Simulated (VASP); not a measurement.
# HgS (F-43m) in VASP: elastic constants with PBEsol

Aim: the elastic constants of HgS with PBEsol.

All numbers are computed with VASP 6.6.1; they aren't measurements. Logs are shortened: lines on timing, memory, paths and dates and some standing lists are left out, and cuts for length are marked.

## (1) The cell of the first run

It takes space group F-43m (No. 216, cubic). Conventional cell: a = 5.816 Å, b = 5.816 Å, c = 5.816 Å, α = 90.00°, β = 90.00°, γ = 90.00°. Hg (site symmetry -43m) has 4 S at 2.52 Å within 3.3 Å. Within 3.3 Å of S (site symmetry -43m) lie 4 Hg at 2.52 Å.

## (2) Elastic constants, PBEsol

File INCAR:

```
SYSTEM = HgS
PREC     = Accurate       ! precision mode
ENCUT    = 500            ! plane-wave cutoff, eV
EDIFF    = 1E-8           ! SCF threshold, eV
ISMEAR   = -1             ! smearing method
SIGMA    = 0.08           ! smearing width, eV
LREAL    = .FALSE.        ! projectors in reciprocal space
LASPH    = .TRUE.         ! aspherical terms in the spheres
NELM     = 120            ! most SCF steps
ALGO     = Normal         ! electronic algorithm
ISIF     = 3              ! what is computed and relaxed
LWAVE    = .FALSE.        ! write WAVECAR
LCHARG   = .TRUE.         ! write CHGCAR
GGA      = PS             ! functional
IBRION   = 6              ! ionic algorithm
NFREE    = 2            
POTIM    = 0.015          ! step
NSW      = 1              ! ionic steps
GGA_COMPAT= .FALSE.
```

File KPOINTS:

```
Automatic mesh
0
G
  14 14 14
  0 0 0
```

File POSCAR:

```
HgS
1.0
    0.0000000000      2.9081727684      2.9081727684
    2.9081727684      0.0000000000      2.9081727684
    2.9081727684      2.9081727684      0.0000000000
Hg S
1 1
Direct
    0.0000000000      0.0000000000      0.0000000000
    0.7500000000      0.7500000000      0.7500000000
```

Potentials or basis: VASP PAW PBE potentials, release 64 (Hg, S).

Run with:

```
$ cat potpaw_PBE.64/Hg/POTCAR potpaw_PBE.64/S/POTCAR > POTCAR
$ mpirun -np 1 vasp_std > vasp.out
```

OUTCAR:

```text
SYSTEM = HgS
   PREC = Accurate
   ENCUT = 500
   EDIFF = 1E-8
   ISMEAR = -1
   LREAL = .FALSE.
   LASPH = .TRUE.
   NELM = 120
   ISIF = 3
   GGA = PS
   IBRION = 6
   NFREE = 2
   POTIM = 0.015
   NSW = 1

 ion  position               nearest neighbor table
   1  0.000  0.000  0.000-   2 2.52   2 2.52   2 2.52   2 2.52
   2  0.750  0.750  0.750-   1 2.52   1 2.52   1 2.52   1 2.52

  LATTYP: Found a face centered cubic cell.
 ALAT       =     5.8163455368

  Lattice vectors:

 A1 = (   0.0000000000,   2.9081727684,   2.9081727684)
 A2 = (   2.9081727684,   0.0000000000,   2.9081727684)
 A3 = (   2.9081727684,   2.9081727684,   0.0000000000)

Analysis of symmetry for initial positions (statically):
=====================================================================
 Subroutine PRICEL returns:
 Original cell was already a primitive cell.

 Routine SETGRP: Setting up the symmetry group for a
 face centered cubic supercell.

 Subroutine GETGRP returns: Found 24 space group operations
 (whereof 24 operations were pure point group operations)
 out of a pool of 48 trial point group operations.

The static configuration has the point symmetry T_d .

Analysis of symmetry for dynamics (positions and initial velocities):
=====================================================================
 Subroutine PRICEL returns:
 Original cell was already a primitive cell.

 Routine SETGRP: Setting up the symmetry group for a
 face centered cubic supercell.

 Subroutine GETGRP returns: Found 24 space group operations
 (whereof 24 operations were pure point group operations)
 out of a pool of 48 trial point group operations.

The dynamic configuration has the point symmetry T_d .

 Subroutine INISYM returns: Found 24 space group operations
 (whereof 24 operations are pure point group operations),
 and found     1 'primitive' translations

----------------------------------------------------------------------------------------

                                     Primitive cell

  volume of cell :      49.1916

  direct lattice vectors                    reciprocal lattice vectors
     0.000000000  2.908172768  2.908172768    -0.171929263  0.171929263  0.171929263
     2.908172768  0.000000000  2.908172768     0.171929263 -0.171929263  0.171929263
     2.908172768  2.908172768  0.000000000     0.171929263  0.171929263 -0.171929263

  length of vectors
     4.112777371  4.112777371  4.112777371     0.297790218  0.297790218  0.297790218

  position of ions in fractional coordinates (direct lattice)
     0.000000000  0.000000000  0.000000000
     0.750000000  0.750000000  0.750000000

  ion indices of the primitive-cell ions
   primitive index   ion index
                 1           1
                 2           2

----------------------------------------------------------------------------------------

 KPOINTS: Automatic mesh

Automatic generation of k-mesh.
 Grid dimensions read from file:
 generate k-points for:   14   14   14

 Generating k-lattice:

  Cartesian coordinates                     Fractional coordinates (reciprocal lattice)
    -0.012280662  0.012280662  0.012280662     0.071428571  0.000000000  0.000000000
     0.012280662 -0.012280662  0.012280662     0.000000000  0.071428571  0.000000000
     0.012280662  0.012280662 -0.012280662     0.000000000  0.000000000  0.071428571

  Length of vectors
     0.021270730  0.021270730  0.021270730
[... 110 lines left out ...]
  -------------------------------------------------------------------------------------
  Total        0.7396330      0.7396330      0.7396330     -0.0000000      0.0000000     -0.0000000
  in kB       24.0899714     24.0899714     24.0899714     -0.0000000      0.0000000     -0.0000000
  external PRESSURE =      24.0899714 kB  Pullay stress =       0.0000000 kB
[... 89 lines left out ...]
  FREE ENERGIE OF THE ION-ELECTRON SYSTEM (eV)
  ---------------------------------------------------
  free  energy   TOTEN  =        -5.2507528298 eV

  energy  without entropy=       -5.2501024861  energy(sigma->0) =       -5.25042766

[... ionic steps 4 to 14 ...]

--------------------------------------- Ionic step       15  -------------------------------------------

 number of electron      17.9999997 magnetization

------------------------ aborting loop because EDIFF is reached ----------------------------------------
[... 67 lines left out ...]
--------------------------------------- Ionic step       17  -------------------------------------------

 number of electron      17.9999997 magnetization

 Free energy of the ion-electron system (eV)
  ---------------------------------------------------
  ext. energy  EPLUGINS =         0.00000000
  ---------------------------------------------------
  free energy    TOTEN  =        -5.26426858 eV

  energy without entropy =       -5.26358771  energy(sigma->0) =       -5.26392814

 E-fermi :   2.4244     XC(G=0):  -9.6052

 val. band max:        2.2257788978   @ k =   0.0000   0.0000   0.0000
 cond. band min:       2.6075092126   @ k =   0.0714   0.0000   0.0000
 fundamental gap:      0.3817303148
 Fermi energy:         2.4243722923

 k-point     1 :       0.0000    0.0000    0.0000
  band No.  band energies     occupation
      1     -11.2276      2.00000
      2      -5.0516      2.00000
      3      -5.0308      2.00000
      4      -5.0097      2.00000
      5      -4.0708      2.00000
      6      -4.0705      2.00000
      7       1.6916      1.99979
      8       2.2173      1.86026
      9       2.2235      1.84987
     10       2.2258      1.84580
     11       8.1188      0.00000
     12       8.1218      0.00000
     13       8.1262      0.00000
[... 354 lines left out ...]
  band No.  band energies     occupation
      1     -10.8936      2.00000
      2      -4.9849      2.00000
      3      -4.8260      2.00000
      4      -4.7910      2.00000
      5      -4.1208      2.00000
      6      -4.0068      2.00000
      7      -0.7576      2.00000
      8       1.2078      2.00000
      9       1.2271      2.00000
     10       4.2810      0.00000
     11       6.8906      0.00000
     12       8.9316      0.00000
     13       9.2764      0.00000

 [... further k-points ...]

------------------------ aborting loop because EDIFF is reached ----------------------------------------

  FORCE on cell =-STRESS in cart. coord.  units (eV):
  Direction    XX          YY          ZZ          XY          YZ          ZX
  --------------------------------------------------------------------------------------
  -------------------------------------------------------------------------------------
  Total        0.7397379      0.7422699      0.7422699      0.0000000     -0.0938413      0.0000000
  in kB       24.0933867     24.1758538     24.1758538      0.0000000     -3.0564258      0.0000000
  external PRESSURE =      24.1483648 kB  Pullay stress =       0.0000000 kB
[... 17 lines left out ...]
  FREE ENERGIE OF THE ION-ELECTRON SYSTEM (eV)
  ---------------------------------------------------
  free  energy   TOTEN  =        -5.2642685773 eV

  energy  without entropy=       -5.2635877100  energy(sigma->0) =       -5.26392814

 INTERNAL STRAIN TENSORS FROM STRAINED CELLS
 ============================================

 INTERNAL STRAIN TENSOR FOR ION    1 for displacements in x,y,z  (eV/Angst):
          X           Y           Z          XY          YZ          ZX
  --------------------------------------------------------------------------------
  x    -0.00000    -0.00000    -0.00000     0.00000    -6.25935     0.00000
  y    -0.00000     0.00000     0.00000     0.00000    -0.00000    -6.25932
  z    -0.00000    -0.00000     0.00000    -6.25887     0.00000     0.00000

 INTERNAL STRAIN TENSORS FROM DISPLACED ATOMS
 ============================================

 INTERNAL STRAIN TENSOR FOR ION    1 for displacements in x,y,z  (eV/Angst):
          X           Y           Z          XY          YZ          ZX
  --------------------------------------------------------------------------------
  x     0.00000     0.00000     0.00000     0.00000    -6.25117     0.00000
  y     0.00000     0.00000     0.00000     0.00000     0.00000    -6.25117
  z     0.00000     0.00000     0.00000    -6.25117     0.00000     0.00000

 INTERNAL STRAIN TENSOR FOR ION    2 for displacements in x,y,z  (eV/Angst):
          X           Y           Z          XY          YZ          ZX
  --------------------------------------------------------------------------------
  x    -0.00000    -0.00000    -0.00000     0.00000     6.25162     0.00000
  y    -0.00000    -0.00000    -0.00000     0.00000     0.00000     6.25162
  z    -0.00000    -0.00000    -0.00000     6.25162     0.00000     0.00000

 Eigenvectors and eigenvalues of the dynamical matrix
 ----------------------------------------------------

   1 f  =    5.618512 THz    35.302149 2PiTHz  187.413371 cm-1    23.236286 meV
             X         Y         Z           dx          dy          dz
      0.000000  0.000000  0.000000     0.000000    0.000000   -0.371235
      4.362259  4.362259  4.362259     0.000000    0.000000    0.928539
[... 21 lines left out ...]
   6 f/i=    0.000086 THz     0.000540 2PiTHz    0.002869 cm-1     0.000356 meV
             X         Y         Z           dx          dy          dz
      0.000000  0.000000  0.000000    -0.037394    0.927509    0.022667
      4.362259  4.362259  4.362259    -0.014950    0.370823    0.009063

--------------------------------------------------------------------------------------------------------

 ELASTIC MODULI CONTR FROM IONIC RELAXATION (kBar)
 Direction    XX          YY          ZZ          XY          YZ          ZX
 --------------------------------------------------------------------------------
 XX          -0.0000     -0.0000     -0.0000      0.0000      0.0000      0.0000
 YY          -0.0000     -0.0000     -0.0000      0.0000      0.0000      0.0000
 ZZ          -0.0000     -0.0000     -0.0000      0.0000      0.0000      0.0000
 XY           0.0000      0.0000      0.0000   -356.4566      0.0000      0.0000
 YZ           0.0000      0.0000      0.0000      0.0000   -356.4566      0.0000
 ZX           0.0000      0.0000      0.0000      0.0000      0.0000   -356.4566
 --------------------------------------------------------------------------------

 TOTAL ELASTIC MODULI (kBar)
 Direction    XX          YY          ZZ          XY          YZ          ZX
 --------------------------------------------------------------------------------
 XX         783.0246    646.8101    646.8101      0.0000      0.0000      0.0000
 YY         646.8101    783.0246    646.8101     -0.0000      0.0000      0.0000
 ZZ         646.8101    646.8101    783.0246      0.0000      0.0000     -0.0000
 XY           0.0000     -0.0000      0.0000    213.7597      0.0000      0.0000
 YZ           0.0000      0.0000      0.0000      0.0000    213.7597      0.0000
 ZX           0.0000      0.0000     -0.0000      0.0000      0.0000    213.7597
 --------------------------------------------------------------------------------
```

Run time: 49 min. Hardware: 1 thread of Intel Xeon Platinum 8259CL at 2.50GHz (Skylake/Cascade Lake), shared host; peak memory 0.81 GiB.

Results:

```yaml
Elastic_constants_C11_C12_C44: 81, 67, 21 GPa
Voigt_bulk_modulus: 72 GPa
Highest_phonon_frequency_at_Γ_LO-TO_splitting_left_out: 187 cm⁻¹
```

Phonon frequencies in cm⁻¹ (negative: imaginary):
| q point | frequencies |
| --- | --- |
| (0.000, 0.000, 0.000) | 0 0 0 187 187 187 |

Elastic tensor in Voigt notation (GPa, in the Cartesian axes of the cell as first typed):
```
81 67 67  0  0  0
67 81 67  0  0  0
67 67 81  0  0  0
 0  0  0 21  0  0
 0  0  0  0 21  0
 0  0  0  0  0 21
```

Clamped-ion elastic tensor (GPa):
```
81 67 67  0  0  0
67 81 67  0  0  0
67 67 81  0  0  0
 0  0  0 57  0  0
 0  0  0  0 57  0
 0  0  0  0  0 57
```

Note on the elastic constants: the cell is under a pressure of 2.4 GPa, the mean of the first three numbers on OUTCAR's first "in kB" line. With IBRION = 6, VASP's tables follow a convention in which the nine constants of the upper-left block (C11, C12, …, C33) lack the cell's pressure, while stability, moduli and sound speeds follow from the slopes of stress against strain, which include it. So 2.4 GPa was added to those nine, and the others, such as C44, are unchanged. That makes C11 81 GPa in place of 78, and the Voigt bulk modulus 72 GPa in place of 69. The table in the OUTCAR excerpt is as VASP printed it.

Caveat: the cell is under stress, which shifts elastic constants; the PAW data sets were made with another functional, which shifts forces and pressure a little; spin-orbit coupling is left out, which moves the levels of the heavy elements.
